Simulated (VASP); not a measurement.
# Si6O11 (a cell with a defect) in VASP: single point with PBE+D3(BJ)

Aim: the single point of Si6O11 (a cell with a defect) with PBE+D3(BJ).

All numbers are computed with VASP 6.6.1; they aren't measurements. Logs are shortened: lines on timing, memory, paths and dates and some standing lists are left out, and cuts for length are marked.

## 1. The cell of the first run

The cell holds a defect, 17 atoms: a = 7.301 Å, b = 7.301 Å, c = 7.005 Å, α = 90.00°, β = 90.00°, γ = 120.00°.

## 2. Single point, PBE+D3(BJ)

INCAR reads:

```
SYSTEM = Si6O11
  PREC = Accurate
  ENCUT = 520
  EDIFF = 1E-6
  ISMEAR = 0
  SIGMA = 0.02
  LREAL = .False.
  LASPH = .True.
  NELM = 120
  ALGO = Normal
  ISIF = 2
  LWAVE = .False.
  LCHARG = .True.
  GGA = PE
  IVDW = 12
  LELF = .True.
  LVHAR = .True.
  NBANDS = 59
  GGA_COMPAT = .False.
```

KPOINTS reads:

```
Automatic mesh
0
Gamma
  2 2 2
  0 0 0
```

POSCAR reads:

```
Si6O11
1.0
    7.3005510000      0.0000000000      0.0000000000
   -3.6502750000      6.3224620000      0.0000000000
    0.0000000000      0.0000000000      7.0051240000
Si O
6 11
Direct
    0.5306173276      0.7551751201      0.4135260132
    0.4679521680      0.2445795641      0.9259847506
    0.1954087486      0.4468371656      0.7372727449
    0.7821998496      0.2314902011      0.6013623742
    0.7843217475      0.5343331443      0.2659583185
    0.2406130378      0.7683935467      0.0757581165
    0.6265379789      0.3935228080      0.0943358033
    0.0187443066      0.6891614374      0.1844601181
    0.6986135395      0.6781419960      0.3639885604
    0.3136270467      0.3319777960      0.8475006295
    0.6098291239      0.2292812515      0.7532033694
    0.1987002020      0.6211751055      0.8877927072
    0.3194550401      0.0106254494      0.0141470729
   -0.1850399533      0.3948446033      0.4298784718
    0.4153282799      0.7607307090      0.2155647780
    0.3519940234      0.5856493878      0.5597743880
    0.6679528685     -0.0074830027      0.5064188728
```

Potentials or basis: VASP PAW PBE potentials, release 64 (Si, O).

Command:

```
$ cat potpaw_PBE.64/Si/POTCAR potpaw_PBE.64/O/POTCAR > POTCAR
$ mpirun -np 1 vasp_std > vasp.out
```

OUTCAR:

```text
SYSTEM = Si6O11
   PREC = Accurate
   ENCUT = 520
   EDIFF = 1E-6
   ISMEAR = 0
   LREAL = .False.
   LASPH = .True.
   NELM = 120
   ISIF = 2
   GGA = PE
   IVDW = 12
 IVDW          = 12

 ion  position               nearest neighbor table
   1  0.531  0.755  0.414-   9 1.62  15 1.63  16 1.63  17 1.64
   2  0.468  0.245  0.926-  13 1.62   7 1.63  11 1.63  10 1.64
   3  0.195  0.447  0.737-  12 1.64  16 1.65  10 1.66   4 2.78
   4  0.782  0.231  0.601-  14 1.62  11 1.64  17 1.65   3 2.78
   5  0.784  0.534  0.266-   8 1.61   9 1.62  14 1.62   7 1.63
   6  0.241  0.768  0.076-   8 1.61  13 1.62  12 1.63  15 1.63
   7  0.627  0.394  0.094-   5 1.63   2 1.63
   8  0.019  0.689  0.184-   5 1.61   6 1.61
   9  0.699  0.678  0.364-   5 1.62   1 1.62
  10  0.314  0.332  0.848-   2 1.64   3 1.66
  11  0.610  0.229  0.753-   2 1.63   4 1.64
  12  0.199  0.621  0.888-   6 1.63   3 1.64
  13  0.319  0.011  0.014-   2 1.62   6 1.62
  14  0.815  0.395  0.430-   5 1.62   4 1.62
  15  0.415  0.761  0.216-   6 1.63   1 1.63
  16  0.352  0.586  0.560-   1 1.63   3 1.65
  17  0.668  0.993  0.506-   1 1.64   4 1.65

  LATTYP: Found a hexagonal cell.
 ALAT       =     7.3005510000
 C/A-ratio  =     0.9595336023

  Lattice vectors:

 A1 = (   7.3005510000,   0.0000000000,   0.0000000000)
 A2 = (  -3.6502750000,   6.3224620000,   0.0000000000)
 A3 = (   0.0000000000,   0.0000000000,   7.0051240000)

Analysis of symmetry for initial positions (statically):
=====================================================================
 Subroutine PRICEL returns:
 Original cell was already a primitive cell.

 Routine SETGRP: Setting up the symmetry group for a
 hexagonal supercell.

 Subroutine GETGRP returns: Found  1 space group operations
 (whereof  1 operations were pure point group operations)
 out of a pool of 24 trial point group operations.

The static configuration has the point symmetry C_1 .

Analysis of symmetry for dynamics (positions and initial velocities):
=====================================================================
 Subroutine PRICEL returns:
 Original cell was already a primitive cell.

 Routine SETGRP: Setting up the symmetry group for a
 hexagonal supercell.

 Subroutine GETGRP returns: Found  1 space group operations
 (whereof  1 operations were pure point group operations)
 out of a pool of 24 trial point group operations.

The dynamic configuration has the point symmetry C_1 .
[... 115 lines left out ...]
   NSW    =      0    number of steps for IOM
   IBRION =     -1    ionic relax: 0-MD 1-quasi-New 2-CG
   NFREE  =      0    steps in history (QN), initial steepest desc. (CG)
   ISIF   =      2    stress and relaxation
   ISYM   =      2    0-nonsym 1-usesym 2-fastsym
   POTIM  = 0.5000    time-step for ionic-motion
   TEBEG  =    0.0;   TEEND  =   0.0 temperature during run
   PSTRESS=    0.0 pullay stress
   NELECT =      90.0000    total number of electrons
   NUPDOWN=      -1.0000    fix difference up-down
   EMIN   =  10.00;   EMAX   =-10.00  energy-range for DOS
   EFERMI =   0.00;   METHOD = LEGACY
   ISMEAR =     0;   SIGMA  =   0.02  broadening in eV -4-tet -1-fermi 0-gaus
   EFERMI_NEDOS =   21; number of points for ismear=-14 and -15
   IALGO  =     38    algorithm
   IMIX   =      4    mixing-type and parameters
     AMIX     =   0.40;   BMIX     =  1.00
     AMIX_MAG =   1.60;   BMIX_MAG =  1.00
  volume/ion in A,a.u.               =      19.02       128.35
  Fermi-wavevector in a.u.,A,eV,Ry     =   1.068898  2.019925 15.545253  1.142544
  Thomas-Fermi vector in A             =   2.204561
   LORBIT       =      0    0 simple, 1 ext, 2 COOP (PROOUT), +10 PAW based schemes
   GGA     = PE    functional components
   LHFCALC =     F    Hartree Fock is set to
   AEXX    =    0.0000 exact exchange contribution
   IVDW    =    12    specifies the selected vdW correction
   LEPSILON=     F    determine dielectric tensor
   LRPA    =     F    only Hartree local field effects (RPA)
 non-spin polarized calculation
 Gauss-broadening in eV      SIGMA  =   0.02
  energy-cutoff  :      520.00
  volume of cell :      323.34
 maximum number of plane-waves:      8774
   NGX = 27   NGY = 27   NGZ = 27

 number of electron      90.0000000 magnetization

 Free energy of the ion-electron system (eV)
  ---------------------------------------------------
  ext. energy  EPLUGINS =         0.00000000
  ---------------------------------------------------
  free energy    TOTEN  =      -131.65153219 eV

  energy without entropy =     -131.65153219  energy(sigma->0) =     -131.65153219

 E-fermi :  -0.6019     XC(G=0):  -7.0914

 val. band max:       -0.7727617538   @ k =   0.5000   0.0000   0.0000
 cond. band min:       3.5806331788   @ k =   0.5000   0.0000   0.0000
 fundamental gap:      4.3533949326
 Fermi energy:        -0.6019287837

 k-point     1 :       0.0000    0.0000    0.0000
  band No.  band energies     occupation
      1     -20.5308      2.00000
      2     -19.7507      2.00000
      3     -19.7378      2.00000
      4     -19.5334      2.00000
      5     -19.2388      2.00000
      6     -19.1397      2.00000
[... 469 lines left out ...]
     56       8.0231      0.00000
     57       8.3130      0.00000
 [bands above 57 left out]

------------------------ aborting loop because EDIFF is reached ----------------------------------------

 Edisp (eV)   -1.63663

 E8    (eV) :    -0.5533

  FORCE on cell =-STRESS in cart. coord.  units (eV):
  Direction    XX          YY          ZZ          XY          YZ          ZX
  --------------------------------------------------------------------------------------
  -------------------------------------------------------------------------------------
  Total     -10.55798    -6.75391    -6.03562    -2.71623    -2.76998    -3.80497
  in kB     -52.31591   -33.46636   -29.90714   -13.45921   -13.72555   -18.85401
  external pressure =      -38.56 kB  Pullay stress =        0.00 kB

 VOLUME and BASIS-vectors are now :
 -----------------------------------------------------------------------------
  energy-cutoff  :      520.00
  volume of cell :      323.34
      direct lattice vectors                 reciprocal lattice vectors
     7.300551000  0.000000000  0.000000000     0.136975962  0.079083106  0.000000000
    -3.650275000  6.322462000  0.000000000     0.000000000  0.158166233  0.000000000
     0.000000000  0.000000000  7.005124000     0.000000000  0.000000000  0.142752648

 POSITION                                       TOTAL-FORCE (eV/Angst)
 -----------------------------------------------------------------------------------
      1.11720      4.77457      2.89680        -0.031757      0.083805      0.085859
      2.52353      1.54634      6.48664        -0.024252      0.023504     -0.095605
     -0.20449      2.82511      5.16469        -0.186076     -0.172751     -0.074353
      4.86549      1.46359      4.21262         0.574318      0.161502      0.260429
      3.77552      3.37830      1.86307        -0.041127      0.037709     -0.010960
     -1.04824      4.85814      0.53070        -0.006166      0.018853     -0.052752
[... 9 lines left out ...]
      0.43197      3.70275      3.92129        -0.181757     -0.088764     -0.020789
      1.25346      6.27515      3.54753         0.143174     -0.011294      0.237712
 -----------------------------------------------------------------------------------
    total drift:                               -0.000019     -0.000401     -0.000358

  FREE ENERGIE OF THE ION-ELECTRON SYSTEM (eV)
  ---------------------------------------------------
  free  energy   TOTEN  =      -133.2881649776 eV

  energy  without entropy=     -133.2881649776  energy(sigma->0) =     -133.28816498
```

Run time: 3.8 min. Hardware: 1 thread of Intel Xeon (Emerald Rapids), shared host; peak memory 0.44 GiB.

Results:

* Free energy: -133.2882 eV
* Pressure: -3.9 GPa
* Largest force: 0.651 eV/Å
* Band gap on the k mesh: 4.35 eV
* Dispersion energy per atom: -0.096 eV

Forces on the atoms (eV/Å):
```
Si  -0.032  0.084  0.086
Si  -0.024  0.024 -0.096
Si  -0.186 -0.173 -0.074
Si   0.574  0.162  0.260
Si  -0.041  0.038 -0.011
Si  -0.006  0.019 -0.053
O   -0.124  0.032  0.001
O   -0.036  0.063 -0.041
O   -0.078 -0.011  0.018
O   -0.071 -0.110 -0.160
O    0.211  0.188  0.040
O   -0.004 -0.129  0.015
O    0.053 -0.007 -0.120
O   -0.152 -0.148 -0.155
O   -0.046  0.070  0.073
O   -0.182 -0.089 -0.021
O    0.143 -0.011  0.238
```

Stress tensor (GPa, compression positive):
```
-5.23 -1.35 -1.89
-1.35 -3.35 -1.37
-1.89 -1.37 -2.99
```

Caveat: the k points lie up to 0.50 Å⁻¹ apart.
